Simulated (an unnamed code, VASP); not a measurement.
## CO2: VASP beside the unnamed code

Contents of INCAR:

```
SYSTEM = CO2
PREC = Accurate ; ENCUT = 520
EDIFF = 1E-6 ; ISMEAR = 0
SIGMA = 0.02 ; LREAL = .False.
LASPH = .True. ; NELM = 100
ALGO = Normal ; ISIF = 2
LWAVE = .False. ; LCHARG = .True.
GGA = PE ; LELF = .True.
LVHAR = .True. ; NBANDS = 25
```

The input KPOINTS:

```
Automatic mesh
0
Gamma
  6 6 4
  0 0 0
```

Contents of POSCAR:

```
CO2
1.0
    2.5648207041     -2.3320864427      0.0000000000
    2.5648207041      2.3320864427      0.0000000000
    0.0000000000      0.0000000000      6.5208420587
C O
2 4
Direct
    0.0000000000      0.0000000000      0.0000000000
    0.5000000000      0.5000000000      0.5000000000
    0.8040402470      0.1959597530      0.8971265111
    0.1959597530      0.8040402470      0.1028734889
    0.6959597530      0.3040402470      0.3971265111
    0.3040402470      0.6959597530      0.6028734889
```

Input for the unnamed code:

```yaml
crystal:
  lattice:
    - [2.5648207041, -2.3320864427, 0.0]
    - [2.5648207041, 2.3320864427, 0.0]
    - [0.0, 0.0, 6.5208420587]
  atoms:
    - { symbol: C, position: [0.0, 0.0, 0.0] }
    - { symbol: C, position: [0.5, 0.5, 0.5] }
    - { symbol: O, position: [0.804040247, 0.195959753, 0.8971265111] }
    - { symbol: O, position: [0.195959753, 0.804040247, 0.1028734889] }
    - { symbol: O, position: [0.695959753, 0.304040247, 0.3971265111] }
    - { symbol: O, position: [0.304040247, 0.695959753, 0.6028734889] }
basis:
  ecutwfc: 420
kpoints:
  mp_grid: { grid: [6, 6, 4] }
hamiltonian:
  xc: pbe
scf:
  occupations: { method: gaussian, width: 0.02 }
output:
  forces: true
  stress: true
  eigenvalues: true
```

Alike in both runs: task single point; functional PBE; k mesh 6 × 6 × 4; occupations gaussian, width 0.02 eV; no spin polarisation.

|  | VASP | unnamed code |
| --- | --- | --- |
| version | VASP 6.6.1 | unnamed code |
| potentials or method | VASP PAW PBE potentials, release 64 (C, O) | scalar-relativistic, plane waves, PAW |
| plane-wave cutoff (eV) | 520 | 420 |
| valence electrons in the cell | 32 | 32 |

```csv
,VASP,unnamed code,unnamed code less VASP
gap on the k mesh at the Fermi level (eV),6.98,7.00,+0.020
least direct gap on the mesh (eV),7.65,7.67,+0.022
pressure (GPa),17.4,15.2,-2.20
"traceless stress, the component that is largest in VASP (GPa)",-14.20,-11.70,+2.503
rms of the force components (eV/Å),2.245,1.858,-0.3864
```

Atom by atom the forces differ by 0.386 eV/Å (rms over components). The functional is the same, so the differences come from potentials, cutoffs and numerics.

Noted on VASP's run: the standard files for N, O and F lose accuracy on very short bonds.
